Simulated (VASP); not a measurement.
# ScAl (L11 type) (R-3m) in VASP: notebook, part 2 of 2

VASP 6.6.1.

## Step 3: Electric field gradients, LDA

Contents of INCAR:

```
  ALGO = Normal
  EDIFF = 1E-8
  ENCUT = 520
  ISIF = 2
  ISMEAR = -1
  LASPH = True
  LCHARG = False
  LEFG = True
  LREAL = False
  LWAVE = False
  NBANDS = 14
  NELM = 60
  PREC = Accurate
  SIGMA = 0.05
```

Contents of KPOINTS:

```
k-points
0
Gamma
  14 14 14
```

Contents of POSCAR:

```
ScAl
1.0
    1.5828569181     -0.9138628677      4.5104015995
    0.0000000000      1.8277257355      4.5104015995
   -1.5828569181     -0.9138628677      4.5104015995
Al Sc
1 1
Direct
    0.0000000000      0.0000000000      0.0000000000
    0.5000000000      0.5000000000      0.5000000000
```

Potentials or basis: VASP PAW LDA potentials, release 64 (Al, Sc_sv).

Run with:

```
> cat potpaw_LDA.64/Al/POTCAR potpaw_LDA.64/Sc_sv/POTCAR > POTCAR
> mpirun -np 1 vasp_std > vasp.out
```

OUTCAR:

```text
EDIFF = 1E-8
   ENCUT = 520
   ISIF = 2
   ISMEAR = -1
   LASPH = True
   LREAL = False
   NELM = 60
   PREC = Accurate

 ion  position               nearest neighbor table
   1  0.000  0.000  0.000-   2 2.90   2 2.90   2 2.90   2 2.90   2 2.90   2 2.90
   2  0.500  0.500  0.500-   1 2.90   1 2.90   1 2.90   1 2.90   1 2.90   1 2.90

  LATTYP: Found a trigonal (rhomboedric) cell.
 ALAT       =     4.8666522326
 COS(alpha) =     0.7884306815

  Lattice vectors:

 A1 = (   1.5828569181,  -0.9138628677,   4.5104015995)
 A2 = (   0.0000000000,   1.8277257355,   4.5104015995)
 A3 = (  -1.5828569181,  -0.9138628677,   4.5104015995)

Analysis of symmetry for initial positions (statically):
=====================================================================
 Subroutine PRICEL returns:
 Original cell was already a primitive cell.

 Routine SETGRP: Setting up the symmetry group for a
 trigonal (rhombohedral) supercell.

 Subroutine GETGRP returns: Found 12 space group operations
 (whereof 12 operations were pure point group operations)
 out of a pool of 12 trial point group operations.

The static configuration has the point symmetry D_3d.

Analysis of symmetry for dynamics (positions and initial velocities):
=====================================================================
 Subroutine PRICEL returns:
 Original cell was already a primitive cell.

 Routine SETGRP: Setting up the symmetry group for a
 trigonal (rhombohedral) supercell.

 Subroutine GETGRP returns: Found 12 space group operations
 (whereof 12 operations were pure point group operations)
 out of a pool of 12 trial point group operations.

The dynamic configuration has the point symmetry D_3d.

 Subroutine INISYM returns: Found 12 space group operations
 (whereof 12 operations are pure point group operations),
 and found     1 'primitive' translations

----------------------------------------------------------------------------------------

                                     Primitive cell

  volume of cell :      39.1462

  direct lattice vectors                    reciprocal lattice vectors
     1.582856918 -0.913862868  4.510401599     0.315884521 -0.182376013  0.073903249
     0.000000000  1.827725736  4.510401599     0.000000000  0.364752027  0.073903249
    -1.582856918 -0.913862868  4.510401599    -0.315884521 -0.182376013  0.073903249

  length of vectors
     4.866652233  4.866652233  4.866652233     0.372163581  0.372163581  0.372163581

  position of ions in fractional coordinates (direct lattice)
     0.000000000  0.000000000  0.000000000
     0.500000000  0.500000000  0.500000000

  ion indices of the primitive-cell ions
   primitive index   ion index
                 1           1
                 2           2

----------------------------------------------------------------------------------------

 KPOINTS: k-points

Automatic generation of k-mesh.
 Grid dimensions read from file:
 generate k-points for:   14   14   14

 Generating k-lattice:

  Cartesian coordinates                     Fractional coordinates (reciprocal lattice)
[... 76 lines left out ...]
   EFERMI_NEDOS =   21; number of points for ismear=-14 and -15
   IALGO  =     38    algorithm
   IMIX   =      4    mixing-type and parameters
     AMIX     =   0.40;   BMIX     =  1.00
     AMIX_MAG =   1.60;   BMIX_MAG =  1.00
  volume/ion in A,a.u.               =      19.57       132.09
  Fermi-wavevector in a.u.,A,eV,Ry     =   1.162040  2.195937 18.372454  1.350337
  Thomas-Fermi vector in A             =   2.298606
   LORBIT       =      0    0 simple, 1 ext, 2 COOP (PROOUT), +10 PAW based schemes
   GGA     = CA    functional components
   LHFCALC =     F    Hartree Fock is set to
   AEXX    =    0.0000 exact exchange contribution
   IVDW    =     0    specifies the selected vdW correction
   LEPSILON=     F    determine dielectric tensor
   LRPA    =     F    only Hartree local field effects (RPA)
 non-spin polarized calculation
  energy-cutoff  :      520.00
  volume of cell :       39.15
 maximum number of plane-waves:      1072
   NGX = 19   NGY = 19   NGZ = 19

 number of electron      14.0000001 magnetization

 Free energy of the ion-electron system (eV)
  ---------------------------------------------------
  ext. energy  EPLUGINS =         0.00000000
  ---------------------------------------------------
  free energy    TOTEN  =       -11.39129446 eV

  energy without entropy =      -11.37993771  energy(sigma->0) =      -11.38561609

 E-fermi :   5.4030     XC(G=0): -10.4277

 val. band max:        5.3978764608   @ k =  -0.1429  -0.4286   0.0714
 cond. band min:       5.4044334327   @ k =   0.3571   0.2857   0.0714
 fundamental gap:      0.0065569718
 Fermi energy:         5.4029840971

 k-point     1 :       0.0000    0.0000    0.0000
  band No.  band energies     occupation
      1     -43.2091      2.00000
      2     -22.3210      2.00000
      3     -21.9371      2.00000
      4     -21.9371      2.00000
      5      -2.8419      2.00000
      6       3.9170      2.00000
      7       4.6166      2.00000
      8       7.1697      0.00000
      9       7.1697      0.00000
     10       8.2824      0.00000
     11       8.2824      0.00000
     12      10.9772      0.00000
     13      14.5419      0.00000
     14      14.5419      0.00000
[... 377 lines left out ...]
      1     -43.1782      2.00000
      2     -22.2881      2.00000
      3     -22.1421      2.00000
      4     -21.9988      2.00000
      5      -1.4767      2.00000
      6       3.7650      2.00000
      7       5.4151      0.87934
      8       6.1463      0.00000
      9       7.3419      0.00000
     10       8.0264      0.00000
     11       8.3076      0.00000
     12      10.9644      0.00000
     13      11.7406      0.00000
     14      12.0911      0.00000

 [... further k-points ...]
[... 5 lines left out ...]
  --------------------------------------------------------------------------------------
  -------------------------------------------------------------------------------------
  Total        0.0340279      0.0340279      0.0445049      0.0000000      0.0000000     -0.0000000
  in kB        1.3926971      1.3926971      1.8215008      0.0000000      0.0000000     -0.0000000
  external PRESSURE =       1.5356317 kB  Pullay stress =       0.0000000 kB

 VOLUME and BASIS-vectors are now :
 -----------------------------------------------------------------------------
  energy-cutoff  :      520.00
  volume of cell :       39.15
      direct lattice vectors                 reciprocal lattice vectors
     1.582856918 -0.913862868  4.510401599     0.315884521 -0.182376013  0.073903249
     0.000000000  1.827725736  4.510401599     0.000000000  0.364752027  0.073903249
    -1.582856918 -0.913862868  4.510401599    -0.315884521 -0.182376013  0.073903249

 POSITION                                       TOTAL-FORCE (eV/Angst)
 -----------------------------------------------------------------------------------
      0.00000      0.00000      0.00000         0.000000      0.000000      0.000000
      0.00000      0.00000      6.76560         0.000000     -0.000000     -0.000000
 -----------------------------------------------------------------------------------
    total drift:                               -0.000000     -0.000000      0.000000

  FREE ENERGIE OF THE ION-ELECTRON SYSTEM (eV)
  ---------------------------------------------------
  free  energy   TOTEN  =       -11.3912944592 eV

  energy  without entropy=      -11.3799377142  energy(sigma->0) =      -11.38561609

 Electric field gradients (V/A^2)
---------------------------------------------------------------------
 ion       V_xx      V_yy      V_zz      V_xy      V_xz      V_yz
---------------------------------------------------------------------
   1      21.396    21.396   -42.791    -0.000     0.000    -0.000
   2     -11.484   -11.484    22.969    -0.000    -0.000    -0.000
---------------------------------------------------------------------

 Electric field gradients after diagonalization (V/A^2)
 (convention: |V_zz| > |V_xx| > |V_yy|)
----------------------------------------------------------------------
 ion       V_xx      V_yy      V_zz     asymmetry (V_yy - V_xx)/ V_zz
----------------------------------------------------------------------
   1      21.396    21.396   -42.791       0.000
   2     -11.484   -11.484    22.969       0.000
----------------------------------------------------------------------

           NMR quadrupolar parameters

 Cq : quadrupolar parameter    Cq=e*Q*V_zz/h
 eta: asymmetry parameters     (V_yy - V_xx)/ V_zz
 Q  : nuclear electric quadrupole moment in mb (millibarn)
----------------------------------------------------------------------
 ion       Cq(MHz)       eta       Q (mb)
----------------------------------------------------------------------
   1      -0.103       0.000       1.000
   2       0.056       0.000       1.000
----------------------------------------------------------------------
```

stdout:

```text
POSCAR found type information on POSCAR AlSc
 POSCAR found :  2 types and       2 ions
 scaLAPACK will be used
 LDA part: xc-table for (Slater(with rela. corr.)+CA(PZ))
 , standard interpolation
 POSCAR, INCAR and KPOINTS ok, starting setup
 FFT: planning ... GRIDC
 FFT: planning ... GRID_SOFT
 FFT: planning ... GRID
 WAVECAR not read
 entering main loop
ion   1

ion   2
```

Wall time 4.6 min (1 thread of AMD EPYC 7R13 (Zen 3), shared host); peak memory 0.27 GiB.

Results:

- Free energy: -11.3913 eV
- Pressure: 0.2 GPa
- Band gap on the k mesh: zero (bands 7 and 8 overlap by 1.59 eV)
- Largest electric field gradient by atom: Al -42.8; Sc +23.0 V/Å²

Levels at points of the mesh, in eV from the Fermi level:
```tsv
k point	band 5	band 6	band 7	band 8	band 9	band 10
(0.00, 0.00, 0.00)	-8.24	-1.49	-0.79	1.77	1.77	2.88
(0.50, 0.00, 0.00)	-3.53	-3.29	-1.60	0.38	1.74	3.14
(0.50, 0.50, 0.00)	-4.09	-2.44	-1.00	0.42	0.95	2.38
(0.50, 0.50, 0.50)	-7.14	-4.64	0.69	1.71	1.71	3.01
```

Electric field gradients, principal values (V/Å²):
| atom | least | middle | greatest (by size) |
| --- | --- | --- | --- |
| 1 Al | 21.396 | 21.396 | -42.791 |
| 2 Sc | -11.484 | -11.484 | 22.969 |

Caveat: without QUAD_EFG the Cq values of the log hold for a quadrupole moment of 1 mb, not for the nuclei.

## Step 4: Electric field gradients, LDA

Contents of INCAR:

```
  PREC = Accurate
  ENCUT = 520
  EDIFF = 1E-8
  ISMEAR = -1
  SIGMA = 0.05
  LREAL = F
  LASPH = T
  NELM = 100
  ALGO = Normal
  ISIF = 2
  LWAVE = F
  LCHARG = F
  GGA = CA
  LEFG = T
  NBANDS = 14
```

Contents of KPOINTS:

```
Automatic mesh
0
Gamma
  14 14 14
```

POSCAR is that of step 3.

Potentials or basis: VASP PAW LDA potentials, release 64 (Al, Sc_sv).

Run with:

```
> cat potpaw_LDA.64/Al/POTCAR potpaw_LDA.64/Sc_sv/POTCAR > POTCAR
> mpirun -np 1 vasp_std > vasp.out
```

OUTCAR:

```text
PREC = Accurate
   ENCUT = 520
   EDIFF = 1E-8
   ISMEAR = -1
   LREAL = F
   LASPH = T
   NELM = 100
   ISIF = 2
   GGA = CA

 ion  position               nearest neighbor table
   1  0.000  0.000  0.000-   2 2.90   2 2.90   2 2.90   2 2.90   2 2.90   2 2.90
   2  0.500  0.500  0.500-   1 2.90   1 2.90   1 2.90   1 2.90   1 2.90   1 2.90

  LATTYP: Found a trigonal (rhomboedric) cell.
 ALAT       =     4.8666522326
 COS(alpha) =     0.7884306815

  Lattice vectors:

 A1 = (   1.5828569181,  -0.9138628677,   4.5104015995)
[... 621 lines left out ...]
  free  energy   TOTEN  =       -11.3912944592 eV

  energy  without entropy=      -11.3799377142  energy(sigma->0) =      -11.38561609

 Electric field gradients (V/A^2)
---------------------------------------------------------------------
 ion       V_xx      V_yy      V_zz      V_xy      V_xz      V_yz
---------------------------------------------------------------------
   1      21.396    21.396   -42.791    -0.000     0.000    -0.000
   2     -11.484   -11.484    22.969    -0.000    -0.000    -0.000
---------------------------------------------------------------------

 Electric field gradients after diagonalization (V/A^2)
 (convention: |V_zz| > |V_xx| > |V_yy|)
----------------------------------------------------------------------
 ion       V_xx      V_yy      V_zz     asymmetry (V_yy - V_xx)/ V_zz
----------------------------------------------------------------------
   1      21.396    21.396   -42.791       0.000
   2     -11.484   -11.484    22.969       0.000
----------------------------------------------------------------------

           NMR quadrupolar parameters

 Cq : quadrupolar parameter    Cq=e*Q*V_zz/h
 eta: asymmetry parameters     (V_yy - V_xx)/ V_zz
 Q  : nuclear electric quadrupole moment in mb (millibarn)
----------------------------------------------------------------------
 ion       Cq(MHz)       eta       Q (mb)
----------------------------------------------------------------------
   1      -0.103       0.000       1.000
   2       0.056       0.000       1.000
----------------------------------------------------------------------
```

stdout:

```text
POSCAR found type information on POSCAR AlSc
 POSCAR found :  2 types and       2 ions
 scaLAPACK will be used
 LDA part: xc-table for (Slater(with rela. corr.)+CA(PZ))
 , standard interpolation
 POSCAR, INCAR and KPOINTS ok, starting setup
 FFT: planning ... GRIDC
 FFT: planning ... GRID_SOFT
 FFT: planning ... GRID
 WAVECAR not read
 entering main loop
ion   1

ion   2
```

It took 4.6 min on 1 thread of AMD EPYC 7R13 (Zen 3), shared host; peak memory 0.27 GiB.

What came out:

* Free energy: -11.3913 eV
* Pressure: 0.2 GPa
* Band gap on the k mesh: zero (bands 7 and 8 overlap by 1.59 eV)
* Largest electric field gradient by atom: Al -42.8; Sc +23.0 V/Å²

Electric field gradients, principal values (V/Å²):
```csv
atom,least,middle,greatest (by size)
1 Al,21.396,21.396,-42.791
2 Sc,-11.484,-11.484,22.969
```

Caveat: without QUAD_EFG the Cq values of the log hold for a quadrupole moment of 1 mb, not for the nuclei.
